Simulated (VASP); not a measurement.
Write the native input for VASP 6.6.1 that does the following.

```yaml
Task: single point
Functional: PBE
Dispersion: D3(BJ)
Potentials_or_basis: VASP PAW PBE potentials, release 64 (Ga_d, P, C, O)
Cutoff: 520 eV
k_mesh: 6 × 6 × 1
Occupations: gaussian, width 0.05 eV
Spin: no spin polarisation
Dipole_correction: yes
Further_INCAR_settings: ALGO = Normal; EDIFF = 1e-06; NBANDS = 52; NELMDL = -8
```

The structure of Ga4P4CO lies in POSCAR:

```
Ga4P4CO
1.0
    7.7624158061      0.0000000000      0.0000000000
   -3.8812079030      6.7224492828      0.0000000000
    0.0000000000      0.0000000000     18.3968054281
Ga P C O
4 4 1 1
Direct
    0.1666666667      0.3333333333      0.2389983112
    0.1666666667      0.8333333333      0.2389983112
    0.6666666667      0.3333333333      0.2389983112
    0.6666666667      0.8333333333      0.2389983112
    0.3333333333      0.1666666667      0.2174290540
    0.3333333333      0.6666666667      0.2174290540
    0.8333333333      0.1666666667      0.2174290540
    0.8333333333      0.6666666667      0.2174290540
    0.4415763536      0.5584236464      0.3346670949
    0.5584236464      0.4415763536      0.3346670949
```

One way to write it, as run:

INCAR

```
PREC = Accurate
ENCUT = 520
EDIFF = 1E-6
ISMEAR = 0
SIGMA = 0.05
LREAL = F
LASPH = T
NELM = 120
ALGO = Normal
ISIF = 2
LWAVE = F
LCHARG = T
LDIPOL = T
IDIPOL = 3
DIPOL = 0.5 0.5 0.250
GGA = PE
IVDW = 12
LELF = T
LVHAR = T
LVACPOTAV = T
NBANDS = 52
GGA_COMPAT = F
NELMDL = -8
```

KPOINTS

```
Automatic mesh
0
Gamma
  6 6 1
```

Potentials or basis: VASP PAW PBE potentials, release 64 (Ga_d, P, C, O).

Run with:

```bash
$ cat potpaw_PBE.64/Ga_d/POTCAR potpaw_PBE.64/P/POTCAR potpaw_PBE.64/C/POTCAR potpaw_PBE.64/O/POTCAR > POTCAR
$ mpirun -np 1 vasp_std > vasp.out
```

It gave:

The largest force is 8.508 eV/Å, the band gap on the k mesh is 0.33 eV (least direct gap 0.34 eV) and the dispersion energy per atom is -0.125 eV.

It took 25 min on 1 thread of Intel(R) Xeon(R) Platinum 8488C (Sapphire Rapids) (shared host), peak memory 1.3 GiB.
